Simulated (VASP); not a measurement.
# CdS (P1) in VASP: notebook

Runs on CdS. Level: PBE. Tasks: single point.

Program: VASP 6.6.1. These are calculated values, not measurements. Logs are shortened: lines on timing, memory, paths and dates and some standing lists are left out, and cuts for length are marked.

**1. The cell of the first run**

The typed cell holds 16 atoms: a = 8.313 Å, b = 8.313 Å, c = 8.313 Å, α = 60.00°, β = 60.00°, γ = 60.00°.

**2. Single point, PBE**

File INCAR:

```
PREC     = Accurate       # precision mode
ENCUT    = 520            # plane-wave cutoff, eV
EDIFF    = 1E-7           # SCF threshold, eV
ISMEAR   = -1             # smearing method
SIGMA    = 0.026          # smearing width, eV
LREAL    = Auto         
LASPH    = True           # aspherical terms in the spheres
NELM     = 60             # most SCF steps
ALGO     = Normal         # electronic algorithm
ISIF     = 2              # what is computed and relaxed
LWAVE    = False          # write WAVECAR
LCHARG   = False          # write CHGCAR
GGA      = PE             # functional
NBANDS   = 86             # bands
```

File KPOINTS:

```
Automatic mesh
0
Gamma
  2 2 2
```

File POSCAR:

```
CdS
1.0
    0.0000000000      5.8784296800      5.8784296800
    5.8784296800      0.0000000000      5.8784296800
    5.8784296800      5.8784296800      0.0000000000
Cd S
8 8
Direct
   -0.0003542613      0.0025798556     -0.0034304229
    0.0014022452      0.0002558506      0.5031552916
   -0.0038792673      0.5007437633     -0.0015786529
   -0.0001822766      0.5006011231      0.5008042386
    0.5021001629     -0.0030187484     -0.0005242046
    0.5028376898     -0.0025083229      0.4991819516
    0.4971809921      0.5018808867      0.0018759262
    0.4998297436      0.5032832170      0.4977865109
    0.1208873013      0.1211703701      0.1283178572
    0.1332111708      0.1196430915      0.6229768321
    0.1243338850      0.6312097281      0.1227754756
    0.1219707539      0.6212721252      0.6235856682
    0.6230970173      0.1252361668      0.1251910867
    0.6239845843      0.1229104607      0.6281860464
    0.6208493932      0.6271075271      0.1305138518
    0.6294776329      0.6207491114      0.6286607481
```

Potentials or basis: VASP PAW PBE potentials, release 64 (Cd, S).

On the command line:

```sh
$ cat potpaw_PBE.64/Cd/POTCAR potpaw_PBE.64/S/POTCAR > POTCAR
$ mpirun -np 1 vasp_std > vasp.out
```

OUTCAR:

```text
PREC = Accurate
   ENCUT = 520
   EDIFF = 1E-7
   ISMEAR = -1
   LREAL = Auto
   LASPH = True
   NELM = 60
   ISIF = 2
   GGA = PE

 ion  position               nearest neighbor table
   1  1.000  0.003  0.997-  11 2.52   9 2.52  10 2.54  13 2.56
   2  0.001  0.000  0.503-  10 2.52   9 2.55  14 2.56  12 2.57
   3  0.996  0.501  0.998-  12 2.54  15 2.55   9 2.58  11 2.60
   4  1.000  0.501  0.501-  12 2.48  16 2.51  11 2.57  10 2.59
   5  0.502  0.997  0.999-  15 2.51  14 2.52  13 2.55   9 2.59
   6  0.503  0.997  0.499-  10 2.51  13 2.54  14 2.55  16 2.56
[... 8 lines left out ...]
  15  0.621  0.627  0.131-   8 2.49   5 2.51   3 2.55   7 2.56
  16  0.629  0.621  0.629-   4 2.51   7 2.53   6 2.56   8 2.57

  LATTYP: Found a face centered cubic cell.
 ALAT       =    11.7568593600

  Lattice vectors:

 A1 = (   0.0000000000,   5.8784296800,   5.8784296800)
 A2 = (   5.8784296800,   0.0000000000,   5.8784296800)
 A3 = (   5.8784296800,   5.8784296800,   0.0000000000)

Analysis of symmetry for initial positions (statically):
=====================================================================
 Subroutine PRICEL returns:
 Original cell was already a primitive cell.

 Routine SETGRP: Setting up the symmetry group for a
 face centered cubic supercell.

 Subroutine GETGRP returns: Found  1 space group operations
 (whereof  1 operations were pure point group operations)
 out of a pool of 48 trial point group operations.

The static configuration has the point symmetry C_1 .

Analysis of symmetry for dynamics (positions and initial velocities):
=====================================================================
 Subroutine PRICEL returns:
 Original cell was already a primitive cell.

 Routine SETGRP: Setting up the symmetry group for a
 face centered cubic supercell.

 Subroutine GETGRP returns: Found  1 space group operations
 (whereof  1 operations were pure point group operations)
 out of a pool of 48 trial point group operations.

The dynamic configuration has the point symmetry C_1 .

 Subroutine INISYM returns: Found  1 space group operations
 (whereof  1 operations are pure point group operations),
 and found     1 'primitive' translations

----------------------------------------------------------------------------------------
[... 105 lines left out ...]
   LREAL  =      T    real-space projection
   EDIFFG = 0.1E-05   stopping-criterion for IOM
   NSW    =      0    number of steps for IOM
   IBRION =     -1    ionic relax: 0-MD 1-quasi-New 2-CG
   NFREE  =      0    steps in history (QN), initial steepest desc. (CG)
   ISIF   =      2    stress and relaxation
   ISYM   =      2    0-nonsym 1-usesym 2-fastsym
   POTIM  = 0.5000    time-step for ionic-motion
   TEBEG  =    0.0;   TEEND  =   0.0 temperature during run
   PSTRESS=    0.0 pullay stress
   NELECT =     144.0000    total number of electrons
   NUPDOWN=      -1.0000    fix difference up-down
   EMIN   =  10.00;   EMAX   =-10.00  energy-range for DOS
   EFERMI =   0.00;   METHOD = LEGACY
   ISMEAR =    -1;   SIGMA  =   0.03  broadening in eV -4-tet -1-fermi 0-gaus
   EFERMI_NEDOS =   21; number of points for ismear=-14 and -15
   IALGO  =     38    algorithm
   IMIX   =      4    mixing-type and parameters
     AMIX     =   0.40;   BMIX     =  1.00
     AMIX_MAG =   1.60;   BMIX_MAG =  1.00
  volume/ion in A,a.u.               =      25.39       171.35
  Fermi-wavevector in a.u.,A,eV,Ry     =   1.158575  2.189390 18.263062  1.342297
  Thomas-Fermi vector in A             =   2.295176
   LORBIT       =      0    0 simple, 1 ext, 2 COOP (PROOUT), +10 PAW based schemes
   GGA     = PE    functional components
   LHFCALC =     F    Hartree Fock is set to
   AEXX    =    0.0000 exact exchange contribution
   IVDW    =     0    specifies the selected vdW correction
   LEPSILON=     F    determine dielectric tensor
   LRPA    =     F    only Hartree local field effects (RPA)
 non-spin polarized calculation
  energy-cutoff  :      520.00
  volume of cell :      406.27
 maximum number of plane-waves:     10969
 NGX is ok and might be reduce to    64

 number of electron     144.0000009 magnetization

 Free energy of the ion-electron system (eV)
  ---------------------------------------------------
  ext. energy  EPLUGINS =         0.00000000
  ---------------------------------------------------
  free energy    TOTEN  =       -48.79661910 eV

  energy without entropy =      -48.79661910  energy(sigma->0) =      -48.79661910

 E-fermi :   1.6948     XC(G=0):  -9.0320

 val. band max:        1.1460066853   @ k =   0.0000   0.0000   0.0000
 cond. band min:       2.2252966515   @ k =   0.0000   0.0000   0.0000
 fundamental gap:      1.0792899662
 Fermi energy:         1.6947555935

 k-point     1 :       0.0000    0.0000    0.0000
  band No.  band energies     occupation
      1     -11.0997      2.00000
      2     -10.7753      2.00000
      3     -10.6951      2.00000
      4     -10.6722      2.00000
      5     -10.6298      2.00000
      6     -10.5999      2.00000
[... 685 lines left out ...]
     83       6.5420      0.00000
     84       6.6090      0.00000
 [bands above 84 left out]

------------------------ aborting loop because EDIFF is reached ----------------------------------------

  FORCE on cell =-STRESS in cart. coord.  units (eV):
  Direction    XX          YY          ZZ          XY          YZ          ZX
  --------------------------------------------------------------------------------------
  -------------------------------------------------------------------------------------
  Total        4.8518059      4.8698819      4.8644174      0.5971820      0.0822602     -0.3945637
  in kB       19.1337469     19.2050319     19.1834819      2.3550673      0.3244041     -1.5560149
  external PRESSURE =      19.1740869 kB  Pullay stress =       0.0000000 kB

 VOLUME and BASIS-vectors are now :
 -----------------------------------------------------------------------------
  energy-cutoff  :      520.00
  volume of cell :      406.27
      direct lattice vectors                 reciprocal lattice vectors
     0.000000000  5.878429680  5.878429680    -0.085056729  0.085056729  0.085056729
     5.878429680  0.000000000  5.878429680     0.085056729 -0.085056729  0.085056729
     5.878429680  5.878429680  0.000000000     0.085056729  0.085056729 -0.085056729

 POSITION                                       TOTAL-FORCE (eV/Angst)
 -----------------------------------------------------------------------------------
      5.87343     11.73461      5.89151         0.076232     -0.073530     -0.044450
      2.95927      2.96601      0.00975        -0.086854     -0.097141     -0.144540
      8.81274     11.72478      8.79921         0.010778      0.236881      0.045564
      5.88669      8.82130      8.82011        -0.376168     -0.089851     -0.094129
     11.73603      8.82691      8.81224         0.259617     -0.166826     -0.025711
      8.79809      5.89030      8.81958        -0.094226      0.148822      0.098932
[... 8 lines left out ...]
      4.45362      4.41684      7.33603        -0.314632     -0.045486      0.025322
      7.34457      7.39588      7.34937         0.001246     -0.236542     -0.112305
 -----------------------------------------------------------------------------------
    total drift:                               -0.000178     -0.000698     -0.007579

  FREE ENERGIE OF THE ION-ELECTRON SYSTEM (eV)
  ---------------------------------------------------
  free  energy   TOTEN  =       -48.7966191018 eV

  energy  without entropy=      -48.7966191014  energy(sigma->0) =      -48.79661910
```

It took 13 min on 1 thread of Intel Xeon 8259CL, shared host; peak memory 0.64 GiB.

Results:

* Free energy: -48.7966 eV
* Pressure: 1.9 GPa
* Largest force: 0.499 eV/Å
* Band gap on the k mesh: 1.08 eV

Forces on the atoms (eV/Å):
```
Cd   0.076 -0.074 -0.044
Cd  -0.087 -0.097 -0.145
Cd   0.011  0.237  0.046
Cd  -0.376 -0.090 -0.094
Cd   0.260 -0.167 -0.026
Cd  -0.094  0.149  0.099
Cd  -0.007  0.080 -0.047
Cd   0.144  0.250 -0.241
S    0.107  0.049  0.305
S    0.236 -0.223  0.001
S   -0.201 -0.022 -0.356
S    0.266  0.282  0.314
S    0.000 -0.007  0.086
S   -0.021 -0.086  0.189
S   -0.315 -0.045  0.025
S    0.001 -0.237 -0.112
```

Caveat: the k points lie up to 0.46 Å⁻¹ apart; the atoms stand as in a frame of molecular dynamics; the structure was generated, so it needn't be the stable form of CdS.

**3. Single point, PBE**

File INCAR:

```
SYSTEM = CdS
PREC = Accurate
ENCUT = 520
EDIFF = 1E-6
ISMEAR = -1
SIGMA = 0.026
LREAL = Auto
LASPH = .True.
NELM = 60
ALGO = Normal
ISIF = 2
LWAVE = .False.
LCHARG = .False.
GGA = PE
NBANDS = 86
```

File KPOINTS:

```
regular mesh
0
Gamma
  2 2 2
  0 0 0
```

File POSCAR:

```
CdS
1.0
    0.0000000000      5.8784296800      5.8784296800
    5.8784296800      0.0000000000      5.8784296800
    5.8784296800      5.8784296800      0.0000000000
Cd S
8 8
Direct
   -0.0013795351      0.0056138292     -0.0062146699
    0.0031872457      0.0004792096      0.5058759162
   -0.0063554388      0.5012780896     -0.0046486905
   -0.0013370067      0.5003988582      0.5022981750
    0.5031807236     -0.0046482652     -0.0007116697
    0.5064090517     -0.0044414923      0.4976791693
    0.4949382162      0.5039717512      0.0030073508
    0.4992494016      0.5056977223      0.4967198145
    0.1178981527      0.1160304770      0.1336964194
    0.1384450515      0.1162648083      0.6211146001
    0.1237158628      0.6349122475      0.1209484571
    0.1227104923      0.6187565724      0.6213007893
    0.6202784925      0.1260948145      0.1248939836
    0.6249436839      0.1222684525      0.6289656764
    0.6182851030      0.6288775577      0.1347469551
    0.6320998468      0.6159247787      0.6314525651
```

Potentials or basis: VASP PAW PBE potentials, release 64 (Cd, S).

On the command line:

```sh
$ cat potpaw_PBE.64/Cd/POTCAR potpaw_PBE.64/S/POTCAR > POTCAR
$ mpirun -np 1 vasp_std > vasp.out
```

It took 11 min on 1 thread of Intel Xeon 8259CL, shared host; peak memory 0.64 GiB.

Results (log left out):

| Quantity | Value |
| --- | --- |
| Free energy | -48.6776 eV |
| Pressure | 2.0 GPa |
| Largest force | 0.732 eV/Å |
| Band gap on the k mesh | 1.07 eV |

Forces in eV/Å, atoms in the order of the input:
```
Cd   0.105 -0.088 -0.106
Cd  -0.150 -0.171 -0.301
Cd   0.020  0.432  0.032
Cd  -0.636 -0.160 -0.076
Cd   0.372 -0.321 -0.036
Cd  -0.133  0.266  0.126
Cd   0.028  0.144 -0.086
Cd   0.194  0.441 -0.394
S    0.132 -0.055  0.584
S    0.415 -0.241  0.057
S   -0.269 -0.042 -0.565
S    0.466  0.393  0.407
S    0.005  0.044  0.193
S   -0.036 -0.128  0.199
S   -0.608 -0.118  0.063
S    0.094 -0.395 -0.099
```

Stress tensor (GPa, compression positive):
```
 2.00  0.44 -0.29
 0.44  2.02  0.11
-0.29  0.11  2.02
```

Levels at points of the mesh, in eV from the valence-band top:
| k point | band 69 | band 70 | band 71 | band 72 | band 73 | band 74 | band 75 | band 76 |
| --- | --- | --- | --- | --- | --- | --- | --- | --- |
| (0.00, 0.00, 0.00) | -0.65 | -0.02 | -0.01 | 0.00 | 1.07 | 2.88 | 2.94 | 2.99 |
| (0.50, 0.00, 0.00) | -0.44 | -0.40 | -0.37 | -0.33 | 2.69 | 2.72 | 4.02 | 4.09 |
| (0.00, 0.50, 0.00) | -0.43 | -0.41 | -0.35 | -0.32 | 2.65 | 2.72 | 4.00 | 4.08 |
| (0.00, 0.00, 0.50) | -0.46 | -0.39 | -0.36 | -0.35 | 2.69 | 2.74 | 4.01 | 4.05 |
| (0.50, 0.50, 0.50) | -0.43 | -0.42 | -0.37 | -0.34 | 2.69 | 2.72 | 3.99 | 4.10 |
| (0.50, 0.50, 0.00) | -0.78 | -0.75 | -0.72 | -0.69 | 3.48 | 3.54 | 4.07 | 4.16 |
| (0.00, 0.50, 0.50) | -0.77 | -0.76 | -0.73 | -0.68 | 3.51 | 3.52 | 4.08 | 4.18 |
| (0.50, 0.00, 0.50) | -0.79 | -0.79 | -0.70 | -0.66 | 3.46 | 3.56 | 4.07 | 4.15 |

Caveat: the k points lie up to 0.46 Å⁻¹ apart; the atoms stand as in a frame of molecular dynamics; the structure was generated, so it needn't be the stable form of CdS.

**4. Single point, PBE**

File INCAR:

```
ALGO     = Normal         # electronic algorithm
EDIFF    = 1E-6           # SCF threshold, eV
ENCUT    = 520            # plane-wave cutoff, eV
GGA      = PE             # functional
ISIF     = 2              # what is computed and relaxed
ISMEAR   = -1             # smearing method
LASPH    = True           # aspherical terms in the spheres
LCHARG   = False          # write CHGCAR
LREAL    = Auto         
LWAVE    = False          # write WAVECAR
NBANDS   = 86             # bands
NELM     = 60             # most SCF steps
PREC     = Accurate       # precision mode
SIGMA    = 0.026          # smearing width, eV
```

File KPOINTS:

```
k-points
0
Gamma
  2 2 2
```

File POSCAR:

```
CdS
1.0
    0.0000000000      5.8784296800      5.8784296800
    5.8784296800      0.0000000000      5.8784296800
    5.8784296800      5.8784296800      0.0000000000
Cd S
8 8
Direct
   -0.0018938731      0.0074511396     -0.0079516134
    0.0045317375      0.0005578871      0.5080675729
   -0.0086314718      0.5019718974     -0.0082706612
   -0.0018971903      0.4996479774      0.5019860168
    0.5045576219     -0.0053275282     -0.0005090645
    0.5093947981     -0.0058570914      0.4959764187
    0.4928172416      0.5055466616      0.0040646059
    0.4997227423      0.5068183447      0.4969274379
    0.1156047681      0.1120832494      0.1368629964
    0.1419579795      0.1152913341      0.6208115430
    0.1250711568      0.6336697388      0.1201688271
    0.1233789531      0.6189927750      0.6206044299
    0.6176954897      0.1269921630      0.1252871158
    0.6271227523      0.1226973936      0.6289142171
    0.6166847606      0.6294524561      0.1377709770
    0.6330011079      0.6124377931      0.6338919921
```

On the command line:

```sh
$ cat potpaw_PBE.64/Cd/POTCAR potpaw_PBE.64/S/POTCAR > POTCAR
$ mpirun -np 1 vasp_std > vasp.out
```

Run time: 11 min. Hardware: 1 thread of Intel Xeon 8259CL, shared host; peak memory 0.63 GiB.

Results (log left out):

```
Free energy            : -48.5961 eV
Pressure               : 2.0 GPa
Largest force          : 0.804 eV/Å
Band gap on the k mesh : 1.06 eV
```

Forces on the atoms (eV/Å):
```
Cd   0.068 -0.050 -0.240
Cd  -0.179 -0.210 -0.319
Cd   0.046  0.599 -0.022
Cd  -0.650 -0.113  0.027
Cd   0.391 -0.449 -0.081
Cd  -0.096  0.382  0.138
Cd   0.023  0.229 -0.064
Cd   0.219  0.508 -0.507
S    0.178 -0.066  0.781
S    0.448 -0.260  0.059
S   -0.164 -0.203 -0.645
S    0.395  0.333  0.365
S   -0.030  0.110  0.302
S   -0.053 -0.175  0.100
S   -0.762 -0.194  0.108
S    0.165 -0.441 -0.001
```

Stress tensor (GPa, compression positive):
```
 2.06  0.56 -0.46
 0.56  2.04  0.10
-0.46  0.10  2.05
```

Levels at points of the mesh, in eV from the valence-band top:
| k point | band 70 | band 71 | band 72 | band 73 | band 74 | band 75 |
| --- | --- | --- | --- | --- | --- | --- |
| (0.00, 0.00, 0.00) | -0.03 | -0.01 | 0.00 | 1.06 | 2.84 | 2.94 |
| (0.50, 0.00, 0.00) | -0.40 | -0.37 | -0.31 | 2.67 | 2.72 | 3.99 |
| (0.00, 0.50, 0.00) | -0.42 | -0.34 | -0.31 | 2.63 | 2.71 | 3.97 |
| (0.00, 0.00, 0.50) | -0.40 | -0.36 | -0.34 | 2.68 | 2.74 | 3.99 |
| (0.50, 0.50, 0.50) | -0.43 | -0.37 | -0.33 | 2.68 | 2.70 | 3.93 |
| (0.50, 0.50, 0.00) | -0.74 | -0.72 | -0.68 | 3.46 | 3.53 | 4.03 |
| (0.00, 0.50, 0.50) | -0.76 | -0.73 | -0.65 | 3.49 | 3.50 | 4.03 |
| (0.50, 0.00, 0.50) | -0.81 | -0.68 | -0.62 | 3.43 | 3.56 | 4.02 |

Caveat: the k points lie up to 0.46 Å⁻¹ apart; the atoms stand as in a frame of molecular dynamics; the structure was generated, so it needn't be the stable form of CdS.

**5. The runs side by side**

| cell | gap on the mesh (eV) | pressure (GPa) | largest force (eV/Å) |
| --- | --- | --- | --- |
| as given, atomic positions A | 1.08 | 1.9 | 0.50 |
| as given, atomic positions B | 1.07 | 2.0 | 0.73 |
| as given, atomic positions C | 1.06 | 2.0 | 0.80 |

Alike in all rows: task single point; level PBE; potentials or basis VASP PAW PBE potentials, release 64 (Cd, S); no spin polarisation; k mesh 2 × 2 × 2; cutoff (eV) 520; smearing fermi-dirac 0.026 eV.

Caveats: all runs use coarse meshes; the atoms stand as in a frame of molecular dynamics; the structure was generated, so it needn't be the stable form of CdS.

Absolute energies hang on the potentials; compare differences alone.
